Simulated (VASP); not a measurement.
Si2P:

```
CELL_PARAMETERS angstrom
3.92875 0.00000 0.00000
0.00000 3.92875 0.00000
0.00000 0.00000 3.66599
ATOMIC_POSITIONS crystal
Si 0.00000 0.00000 0.00000
Si 0.50000 0.50000 0.00000
P 0.50000 0.50000 0.50000
```

The cell was generated, and may not be a known phase.

| Quantity | Value |
| --- | --- |
| Program | VASP 6.6.1 |
| Task | relaxation of cell and atoms |
| Functional | PBE |
| Potentials or basis | VASP PAW PBE potentials, release 64 (Si, P) |
| Cutoff | 500 eV |
| k mesh | 5 × 5 × 5 |
| Occupations | gaussian, width 0.2 eV |
| Spin | no spin polarisation |

At the start: pressure 26.8 GPa; volume 18.86 Å³/atom.

Problem. How do energy, volume and symmetry change on relaxing?

Solution. Over 11 steps the energy falls by 1179.6 meV/atom and the volume is 18.39 Å³/atom (-2.5 %); space group P4/mmm (No. 123, to 0.1 Å) before and after.

The path:
| step | energy change (eV) | largest force (eV/Å) | pressure (GPa) | volume (Å³) |
| --- | --- | --- | --- | --- |
| 1 | 0.0000 | 0.0000 | 26.76 | 56.58 |
| 2 | -1.9434 | 0.0000 | -11.72 | 79.22 |
| 3 | -3.0894 | 0.0000 | -8.09 | 67.65 |
| 4 | -3.1039 | 0.0000 | -7.42 | 67.10 |
| 5 | -3.1080 | 0.0000 | -6.45 | 66.41 |
| 6 | -3.1086 | 0.0000 | -6.72 | 66.59 |
| 7 | -3.4295 | 0.0000 | -3.75 | 59.63 |
| 8 | -3.5116 | 0.0000 | 3.82 | 52.71 |
| 9 | -3.5330 | 0.0000 | 0.29 | 55.17 |
| 10 | -3.5339 | 0.0000 | 0.81 | 54.77 |
| 11 | -3.5388 | 0.0000 | -0.08 | 55.17 |

Final structure:
```cif
data_structure
_symmetry_space_group_name_H-M 'P 1'
_symmetry_Int_Tables_number 1
_cell_length_a 3.4700
_cell_length_b 3.4700
_cell_length_c 4.5817
_cell_angle_alpha 90.000
_cell_angle_beta 90.000
_cell_angle_gamma 90.000
_cell_volume 55.17
loop_
_atom_site_label
_atom_site_type_symbol
_atom_site_fract_x
_atom_site_fract_y
_atom_site_fract_z
_atom_site_occupancy
Si1 Si 0.00000 0.00000 0.00000 1
Si2 Si 0.50000 0.50000 0.00000 1
P1 P 0.50000 0.50000 0.50000 1
```

Caveat: a cell axis changed by over 15 % at a fixed basis, so the end point is rough; an odd number of electrons without spin polarisation forces a metal; a magnetic or distorted state may lie lower.

The PBE cell relaxation behind this (3 atoms in its input) took 45 s (wall time) on one MPI rank of Intel Xeon (Emerald Rapids). The command was `mpirun -np 1 vasp_std > vasp.out`. The host was shared with other jobs, which can slow a run.
